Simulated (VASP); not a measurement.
# Sr2Zn2As3 in VASP: notebook

Sr2Zn2As3 is run at these levels: PBE; tasks: single point.

All numbers are computed with VASP 6.6.1; they aren't measurements. Logs are shortened: lines on timing, memory, paths and dates and some standing lists are left out, and cuts for length are marked.

## Step 1: The cell of the first run

The cell holds a disordered packing, 14 atoms: a = 6.622 Å, b = 7.258 Å, c = 7.182 Å, α = 85.27°, β = 96.15°, γ = 88.38°.

## Step 2: Single point, PBE

File INCAR:

```
PREC = Accurate
ENCUT = 400
EDIFF = 1E-6
ISMEAR = 0
SIGMA = 0.1
LREAL = False
LASPH = True
NELM = 120
ALGO = Normal
ISIF = 2
LWAVE = False
LCHARG = True
GGA = PE
LELF = True
LVHAR = True
NBANDS = 72
GGA_COMPAT = False
```

File KPOINTS:

```
Automatic mesh
0
Gamma
  2 2 2
```

File POSCAR:

```
Sr2Zn2As3
1.0
    6.5860820000     -0.6828760000     -0.1058240000
    0.9546780000      7.1943230000      0.1228820000
   -0.6011650000      0.5551990000      7.1348800000
Sr Zn As
4 4 6
Direct
    0.6050940918      0.1683981036      0.5282031907
    0.8416659212      0.3721761892      0.1289965213
    0.1499286143      0.9493850627      0.5381221142
    0.6921780464      0.7113042337      0.4248032991
    0.2459649231      0.1686949859      0.1751341879
    0.1731703625      0.5107237699      0.9043822492
    0.3970277972      0.4990549270      0.2189438648
    0.7301118792      0.0213637188      0.9228950092
    0.2617122178      0.8410366159      0.0256789424
    0.8446514959      0.7160819399      0.8421925553
    0.0471361223      0.2072155286      0.8181871418
    0.4514278814      0.2751408152      0.8751589446
    0.2774235204      0.4667292695      0.5472843889
    0.4476775113      0.6846915629      0.7608406527
```

Potentials or basis: VASP PAW PBE potentials, release 64 (Sr_sv, Zn, As).

The run is started by

```sh
$ cat potpaw_PBE.64/Sr_sv/POTCAR potpaw_PBE.64/Zn/POTCAR potpaw_PBE.64/As/POTCAR > POTCAR
$ mpirun -np 1 vasp_std > vasp.out
```

OUTCAR:

```text
PREC = Accurate
   ENCUT = 400
   EDIFF = 1E-6
   ISMEAR = 0
   LREAL = False
   LASPH = True
   NELM = 120
   ISIF = 2
   GGA = PE

 ion  position               nearest neighbor table
   1  0.605  0.168  0.528-  12 2.94   8 2.97  13 3.04   5 3.29   7 3.30  11 3.44   3 3.45   4 3.50
                             2 3.64   3 3.89  14 3.98  10 4.01   4 4.02   2 4.80
   2  0.842  0.372  0.129-   5 2.99   6 3.01  11 3.04  10 3.10   8 3.12  12 3.13   7 3.21   4 3.57
                             1 3.64   7 3.82  14 4.02   3 4.37   1 4.80
   3  0.150  0.949  0.538-  14 2.96  11 2.98   5 3.08   1 3.45  10 3.50   9 3.52  13 3.57   4 3.58
                            13 3.88   1 3.89   6 3.95  12 3.95   9 3.97   4 4.13   2 4.37
   4  0.692  0.711  0.425-   7 2.88  14 3.04  10 3.06  13 3.46   1 3.50   2 3.57   3 3.58   9 3.86
                             1 4.02   3 4.13
   5  0.246  0.169  0.175-   7 2.65   9 2.69  12 2.74  11 2.74   2 2.99   6 3.02   3 3.08   1 3.29

   6  0.173  0.511  0.904-  11 2.48  14 2.51  12 2.52   7 2.56  10 2.58   9 2.68  13 2.77   2 3.01
                             5 3.02   3 3.95
   7  0.397  0.499  0.219-   6 2.56  13 2.56   5 2.65   9 2.82   4 2.88   2 3.21   1 3.30   2 3.82

   8  0.730  0.021  0.923-  10 2.46  12 2.55  11 2.67   1 2.97   2 3.12
   9  0.262  0.841  0.026-   6 2.68  14 2.68   5 2.69   7 2.82   3 3.52   4 3.86   3 3.97
  10  0.845  0.716  0.842-   8 2.46   6 2.58  14 2.65   4 3.06   2 3.10   3 3.50   1 4.01
  11  0.047  0.207  0.818-   6 2.48   8 2.67  12 2.73   5 2.74   3 2.98   2 3.04   1 3.44
  12  0.451  0.275  0.875-   6 2.52   8 2.55  11 2.73   5 2.74  13 2.76   1 2.94   2 3.13   3 3.95

  13  0.277  0.467  0.547-  14 2.50   7 2.56  12 2.76   6 2.77   1 3.04   4 3.46   3 3.57   3 3.88

  14  0.448  0.685  0.761-  13 2.50   6 2.51  10 2.65   9 2.68   3 2.96   4 3.04   1 3.98   2 4.02

  LATTYP: Found a triclinic cell.
 ALAT       =     6.6222348540
 B/A-ratio  =     1.4626223799
 C/A-ratio  =     1.8643712120
 COS(alpha) =     0.0046812779
 COS(beta)  =     0.6153273787
 COS(gamma) =     0.6624731281

  Lattice vectors:

 A1 = (   6.5860820000,  -0.6828760000,  -0.1058240000)
 A2 = (   5.6314040000,  -7.8771990000,  -0.2287060000)
 A3 = (   8.1419250000,   5.9562480000,  -7.1178220000)

Analysis of symmetry for initial positions (statically):
=====================================================================
 Subroutine PRICEL returns:
 Original cell was already a primitive cell.

 Routine SETGRP: Setting up the symmetry group for a
 triclinic supercell.

 Subroutine GETGRP returns: Found  1 space group operations
 (whereof  1 operations were pure point group operations)
 out of a pool of  2 trial point group operations.

The static configuration has the point symmetry C_1 .

Analysis of symmetry for dynamics (positions and initial velocities):
=====================================================================
 Subroutine PRICEL returns:
 Original cell was already a primitive cell.

 Routine SETGRP: Setting up the symmetry group for a
 triclinic supercell.

 Subroutine GETGRP returns: Found  1 space group operations
 (whereof  1 operations were pure point group operations)
 out of a pool of  2 trial point group operations.

The dynamic configuration has the point symmetry C_1 .

 Subroutine INISYM returns: Found  1 space group operations
 (whereof  1 operations are pure point group operations),
 and found     1 'primitive' translations

----------------------------------------------------------------------------------------

                                     Primitive cell

  volume of cell :     341.8065

  direct lattice vectors                    reciprocal lattice vectors
     6.586082000 -0.682876000 -0.105824000     0.149974932 -0.020144103  0.014203976
     0.954678000  7.194323000  0.122882000     0.014082485  0.137291966 -0.009496791
    -0.601165000  0.555199000  7.134880000     0.001981878 -0.002663316  0.140530760

  length of vectors
     6.622234854  7.258429134  7.181654259     0.151986900  0.138338676  0.140569967

  position of ions in fractional coordinates (direct lattice)
     0.605094092  0.168398104  0.528203191
     0.841665921  0.372176189  0.128996521
     0.149928614  0.949385063  0.538122114
     0.692178046  0.711304234  0.424803299
     0.245964923  0.168694986  0.175134188
     0.173170363  0.510723770  0.904382249
     0.397027797  0.499054927  0.218943865
     0.730111879  0.021363719  0.922895009
     0.261712218  0.841036616  0.025678942
     0.844651496  0.716081940  0.842192555
     0.047136122  0.207215529  0.818187142
     0.451427881  0.275140815  0.875158945
     0.277423520  0.466729270  0.547284389
     0.447677511  0.684691563  0.760840653

  ion indices of the primitive-cell ions
   primitive index   ion index
                 1           1
                 2           2
                 3           3
                 4           4
                 5           5
[... 85 lines left out ...]
  volume/ion in A,a.u.               =      24.41       164.76
  Fermi-wavevector in a.u.,A,eV,Ry     =   1.148441  2.170239 17.944955  1.318917
  Thomas-Fermi vector in A             =   2.285116
   LORBIT       =      0    0 simple, 1 ext, 2 COOP (PROOUT), +10 PAW based schemes
   GGA     = PE    functional components
   LHFCALC =     F    Hartree Fock is set to
   AEXX    =    0.0000 exact exchange contribution
   IVDW    =     0    specifies the selected vdW correction
   LEPSILON=     F    determine dielectric tensor
   LRPA    =     F    only Hartree local field effects (RPA)
 non-spin polarized calculation
 Gauss-broadening in eV      SIGMA  =   0.10
  energy-cutoff  :      400.00
  volume of cell :      341.81
 maximum number of plane-waves:      6228
 NGX is ok and might be reduce to    48

 number of electron     117.9999951 magnetization

 Free energy of the ion-electron system (eV)
  ---------------------------------------------------
  ext. energy  EPLUGINS =         0.00000000
  ---------------------------------------------------
  free energy    TOTEN  =       -39.12535591 eV

  energy without entropy =      -39.08706343  energy(sigma->0) =      -39.10620967

 E-fermi :   3.7619     XC(G=0):  -9.5359

 val. band max:        3.7360647699   @ k =   0.5000   0.5000   0.5000
 cond. band min:       3.8179449106   @ k =   0.5000   0.5000   0.0000
 fundamental gap:      0.0818801408
 Fermi energy:         3.7619068755

 k-point     1 :       0.0000    0.0000    0.0000
  band No.  band energies     occupation
      1     -32.3831      2.00000
      2     -32.1330      2.00000
      3     -32.0909      2.00000
      4     -31.8369      2.00000
      5     -14.6486      2.00000
      6     -14.6261      2.00000
[... 63 lines left out ...]
     70       6.0983      0.00000
     71       6.2712      0.00000

 k-point     2 :       0.5000   -0.0000    0.0000
  band No.  band energies     occupation
      1     -32.3825      2.00000
      2     -32.1264      2.00000
      3     -32.0982      2.00000
      4     -31.8369      2.00000
      5     -14.6881      2.00000
      6     -14.5553      2.00000
[... 63 lines left out ...]
     70       6.0001      0.00000
     71       6.1541      0.00000

 k-point     3 :       0.0000    0.5000    0.0000
  band No.  band energies     occupation
      1     -32.3824      2.00000
      2     -32.1339      2.00000
      3     -32.0909      2.00000
      4     -31.8369      2.00000
      5     -14.6283      2.00000
      6     -14.6023      2.00000
[... 359 lines left out ...]
     70       6.2465      0.00000
     71       6.4035      0.00000

 k-point     8 :       0.5000    0.5000    0.5000
  band No.  band energies     occupation
      1     -32.3819      2.00000
      2     -32.1266      2.00000
      3     -32.0987      2.00000
      4     -31.8369      2.00000
      5     -14.6284      2.00000
      6     -14.5630      2.00000
[... 63 lines left out ...]
     70       6.0675      0.00000
     71       6.2298      0.00000
 [bands above 71 left out]

------------------------ aborting loop because EDIFF is reached ----------------------------------------

  FORCE on cell =-STRESS in cart. coord.  units (eV):
  Direction    XX          YY          ZZ          XY          YZ          ZX
  --------------------------------------------------------------------------------------
  -------------------------------------------------------------------------------------
  Total       14.2251617     15.6745657      9.8415426      1.1990038      2.6067257     -3.0807967
  in kB       66.6787533     73.4726619     46.1310599      5.6201877     12.2187165    -14.4408682
  external PRESSURE =      62.0941583 kB  Pullay stress =       0.0000000 kB

 VOLUME and BASIS-vectors are now :
 -----------------------------------------------------------------------------
  energy-cutoff  :      400.00
  volume of cell :      341.81
      direct lattice vectors                 reciprocal lattice vectors
     6.586082000 -0.682876000 -0.105824000     0.149974932 -0.020144103  0.014203976
     0.954678000  7.194323000  0.122882000     0.014082485  0.137291966 -0.009496791
    -0.601165000  0.555199000  7.134880000     0.001981878 -0.002663316  0.140530760

 POSITION                                       TOTAL-FORCE (eV/Angst)
 -----------------------------------------------------------------------------------
      3.82843      1.09156      3.72533         0.523696      0.457086     -0.229782
      5.82104      2.17442      0.87704         0.004706      0.265311      0.022056
      1.57030      7.02656      3.94023        -0.377625     -0.259575      0.219583
      4.98243      4.88053      3.04508         0.081718      0.062611     -0.383014
      1.67571      1.14292      1.24426         0.580775     -0.437299     -0.255639
      1.08441      4.05817      6.49709        -0.681091      0.659042     -0.024897
      2.95967      3.44080      1.58145        -0.427041     -0.076327     -0.249827
      4.27416      0.16751      6.51011        -0.028376     -0.330568      0.935097
      2.51114      5.88623      0.25887         0.144405     -0.414245      0.608564
      5.74028      5.04252      6.00755        -0.090964      0.528483      0.031536
      0.01640      1.91284      5.85814        -0.996948     -0.192627      0.204540
      2.70970      2.15707      6.23019         0.877776     -1.855685      0.367195
      1.94370      3.47221      3.93280        -0.822569      0.430310     -1.205106
      3.14471      5.04260      5.46527         1.211537      1.163484     -0.040307
 -----------------------------------------------------------------------------------
    total drift:                               -0.001029      0.003035     -0.002716

  FREE ENERGIE OF THE ION-ELECTRON SYSTEM (eV)
  ---------------------------------------------------
  free  energy   TOTEN  =       -39.1253559107 eV

  energy  without entropy=      -39.0870634291  energy(sigma->0) =      -39.10620967
```

It took 4.8 min on 1 thread of Intel Xeon (Emerald Rapids), shared host; peak memory 0.37 GiB.

Results:

| Quantity | Value |
| --- | --- |
| Free energy | -39.1254 eV |
| Pressure | 6.2 GPa |
| Largest force | 2.085 eV/Å |
| Band gap on the k mesh | zero (bands 59 and 60 overlap by 0.49 eV) |

Forces on the atoms (eV/Å):
```
Sr   0.524  0.457 -0.230
Sr   0.005  0.265  0.022
Sr  -0.378 -0.260  0.220
Sr   0.082  0.063 -0.383
Zn   0.581 -0.437 -0.256
Zn  -0.681  0.659 -0.025
Zn  -0.427 -0.076 -0.250
Zn  -0.028 -0.331  0.935
As   0.144 -0.414  0.609
As  -0.091  0.528  0.032
As  -0.997 -0.193  0.205
As   0.878 -1.856  0.367
As  -0.823  0.430 -1.205
As   1.212  1.163 -0.040
```

Caveat: the k points lie up to 0.48 Å⁻¹ apart.

## Step 3: Single point, PBE

This run uses another cell than the first one, of 25.64 Å³/atom.

File INCAR:

```
SYSTEM = Sr2Zn2As3
PREC = Accurate
ENCUT = 400
EDIFF = 1E-6
ISMEAR = 0
SIGMA = 0.1
LREAL = .FALSE.
LASPH = .TRUE.
NELM = 120
ALGO = Normal
ISIF = 2
LWAVE = .FALSE.
LCHARG = .FALSE.
GGA = PE
NBANDS = 72
GGA_COMPAT = .FALSE.
```

File KPOINTS:

```
regular mesh
0
G
  2 2 2
  0 0 0
```

File POSCAR:

```
Sr2Zn2As3
1.0
    6.6947470000     -0.6941430000     -0.1075700000
    0.9704300000      7.3130230000      0.1249090000
   -0.6110830000      0.5643590000      7.2525990000
Sr Zn As
4 4 6
Direct
    0.5971479525      0.1733435783      0.5391399734
    0.8571121259      0.3700376119      0.1316800396
    0.1541136355      0.9479816140      0.5521796487
    0.6763433044      0.7216265275      0.4223474373
    0.2476904664      0.1592164923      0.1784036992
    0.1748849197      0.5016698484      0.9038130044
    0.3969597529      0.5077209632      0.2243390325
    0.7303890144      0.0124934109      0.9212572495
    0.2626945004      0.8315154438      0.0252711180
    0.8451380506      0.7210662210      0.8310486819
    0.0600546864      0.2029329212      0.8223762177
    0.4636475516      0.2662138609      0.8837718809
    0.2690735415      0.4696715558      0.5443461077
    0.4390888712      0.6857464164      0.7470389430
```

Potentials or basis: VASP PAW PBE potentials, release 64 (Sr_sv, Zn, As).

The run is started by

```sh
$ cat potpaw_PBE.64/Sr_sv/POTCAR potpaw_PBE.64/Zn/POTCAR potpaw_PBE.64/As/POTCAR > POTCAR
$ mpirun -np 1 vasp_std > vasp.out
```

Wall time 4.6 min (1 thread of Intel Xeon (Emerald Rapids), shared host); peak memory 0.39 GiB.

It converged, with:

* Free energy: -39.6925 eV
* Pressure: 4.0 GPa
* Largest force: 1.712 eV/Å
* Band gap on the k mesh: zero (bands 59 and 60 overlap by 0.46 eV)

Forces in eV/Å, atoms in the order of the input:
```
Sr   0.660  0.627 -0.564
Sr  -0.402  0.440  0.037
Sr  -0.803 -0.027 -0.210
Sr   0.353  0.130 -0.447
Zn   0.720 -0.423 -0.277
Zn  -0.159  0.825 -0.113
Zn  -0.498 -0.423 -0.536
Zn   0.017 -0.086  0.874
As   0.041 -0.557  0.337
As  -0.162  0.155  0.212
As  -0.893 -0.061  0.505
As   0.589 -1.439  0.716
As  -0.712  0.276 -1.061
As   1.250  0.562  0.526
```

Stress tensor (GPa, compression positive):
```
 4.00  0.09 -1.15
 0.09  4.74  0.90
-1.15  0.90  3.23
```

Levels at points of the mesh, in eV from the Fermi level:
```csv
k point,band 57,band 58,band 59,band 60,band 61,band 62
"(0.00, 0.00, 0.00)",-0.49,0.05,0.27,0.37,0.57,0.85
"(0.50, 0.00, 0.00)",-0.86,-0.66,0.01,0.17,0.28,0.63
"(0.00, 0.50, 0.00)",-0.62,-0.38,-0.12,0.11,0.33,0.66
"(0.50, 0.50, 0.00)",-0.81,-0.61,-0.43,-0.19,0.04,0.81
"(0.00, 0.00, 0.50)",-0.84,-0.58,-0.29,0.40,0.59,0.91
"(0.50, 0.00, 0.50)",-0.82,-0.64,-0.53,0.03,0.30,0.84
"(0.00, 0.50, 0.50)",-0.62,-0.30,-0.26,0.18,0.35,0.54
"(0.50, 0.50, 0.50)",-0.76,-0.35,-0.15,-0.03,0.33,0.58
```

Caveat: the k points lie up to 0.47 Å⁻¹ apart.

## Step 4: Single point, PBE

This run uses another cell than the first one, of 27.51 Å³/atom.

File INCAR:

```
  PREC = Accurate
  ENCUT = 400
  EDIFF = 1E-6
  ISMEAR = 0
  SIGMA = 0.1
  LREAL = F
  LASPH = T
  NELM = 120
  ALGO = Normal
  ISIF = 2
  LWAVE = F
  LCHARG = F
  GGA = PE
  NBANDS = 72
  GGA_COMPAT = F
```

File KPOINTS:

```
regular mesh
0
Gamma
  2 2 2
```

File POSCAR:

```
Sr2Zn2As3
1.0
    6.8536790000     -0.7106220000     -0.1101240000
    0.9934670000      7.4866330000      0.1278740000
   -0.6255900000      0.5777570000      7.4247750000
Sr Zn As
4 4 6
Direct
    0.5913592625      0.1749766741      0.5460111425
    0.8698271119      0.3728364541      0.1287592893
    0.1478132386      0.9471449800      0.5602052006
    0.6732257756      0.7309763480      0.4188497895
    0.2497107767      0.1493034501      0.1787201794
    0.1764230628      0.5001901188      0.9043789343
    0.4021084562      0.5158424232      0.2265904297
    0.7379166262      0.0017846767      0.9268733553
    0.2644704724      0.8194124847      0.0284531173
    0.8430254513      0.7196202424      0.8182848121
    0.0649724358      0.1994282710      0.8220905460
    0.4790525510      0.2516736927      0.8929025676
    0.2663829672      0.4752233413      0.5390464288
    0.4397219928      0.6920131709      0.7393254951
```

The run is started by

```sh
$ cat potpaw_PBE.64/Sr_sv/POTCAR potpaw_PBE.64/Zn/POTCAR potpaw_PBE.64/As/POTCAR > POTCAR
$ mpirun -np 1 vasp_std > vasp.out
```

It took 4.1 min on 1 thread of Intel Xeon (Emerald Rapids), shared host; peak memory 0.4 GiB.

Results (log left out):

| Property | Result |
| --- | --- |
| Free energy | -40.2928 eV |
| Pressure | 0.8 GPa |
| Largest force | 1.303 eV/Å |
| Band gap on the k mesh | zero (bands 59 and 60 overlap by 0.49 eV) |

Forces in eV/Å, atoms in the order of the input:
```
Sr   0.517  0.744 -0.541
Sr  -0.618  0.353  0.013
Sr  -0.650 -0.090 -0.275
Sr   0.247  0.050 -0.450
Zn   0.661 -0.375 -0.370
Zn   0.288  0.476 -0.422
Zn  -0.489 -0.523 -0.516
Zn   0.074 -0.002  0.524
As   0.062 -0.630  0.085
As  -0.299  0.175  0.339
As  -0.457  0.450  0.837
As   0.089 -0.931  0.907
As  -0.284  0.228 -0.619
As   0.859  0.076  0.487
```

Stress tensor (GPa, compression positive):
```
 0.84 -0.10 -0.91
-0.10  1.07  0.53
-0.91  0.53  0.51
```

Levels at points of the mesh, in eV from the Fermi level:
```
           k point  band 56  band 57  band 58  band 59  band 60  band 61  band 62  band 63
(0.00, 0.00, 0.00)    -0.90    -0.58     0.03     0.24     0.34     0.54     0.75     0.89
(0.50, 0.00, 0.00)    -1.05    -0.85    -0.69    -0.03     0.10     0.20     0.66     0.76
(0.00, 0.50, 0.00)    -1.08    -0.61    -0.37    -0.13     0.13     0.36     0.63     0.78
(0.50, 0.50, 0.00)    -1.14    -0.81    -0.71    -0.41    -0.24     0.07     0.75     0.88
(0.00, 0.00, 0.50)    -0.96    -0.85    -0.69    -0.27     0.36     0.52     0.92     0.97
(0.50, 0.00, 0.50)    -0.95    -0.80    -0.72    -0.50     0.04     0.38     0.77     0.95
(0.00, 0.50, 0.50)    -0.96    -0.55    -0.33    -0.19     0.11     0.37     0.56     0.78
(0.50, 0.50, 0.50)    -0.98    -0.88    -0.43    -0.16     0.01     0.31     0.50     0.88
```

Caveat: the k points lie up to 0.46 Å⁻¹ apart.

## Step 5: Overview

```csv
cell,gap on the mesh (eV),pressure (GPa),largest force (eV/Å)
"a = 6.622, b = 7.258, c = 7.182 Å, angles 85.3, 96.1, 88.4°, 14 atoms, atomic positions A",none,6.2,2.09
"a = 6.731, b = 7.378, c = 7.300 Å, angles 85.3, 96.1, 88.4°, 14 atoms, atomic positions B",none,4.0,1.71
"a = 6.891, b = 7.553, c = 7.473 Å, angles 85.3, 96.1, 88.4°, 14 atoms, atomic positions C",none,0.8,1.30
```

Alike in all rows: task single point; level PBE; potentials or basis VASP PAW PBE potentials, release 64 (Sr_sv, Zn, As); no spin polarisation; k mesh 2 × 2 × 2; cutoff (eV) 400; smearing gaussian 0.1 eV.

Caveats: all runs use coarse meshes.

Total energies depend on the potentials used, so only differences within one code and one set of settings carry meaning.

The gap in the log of VASP goes by the Fermi energy; the results here count the filled bands.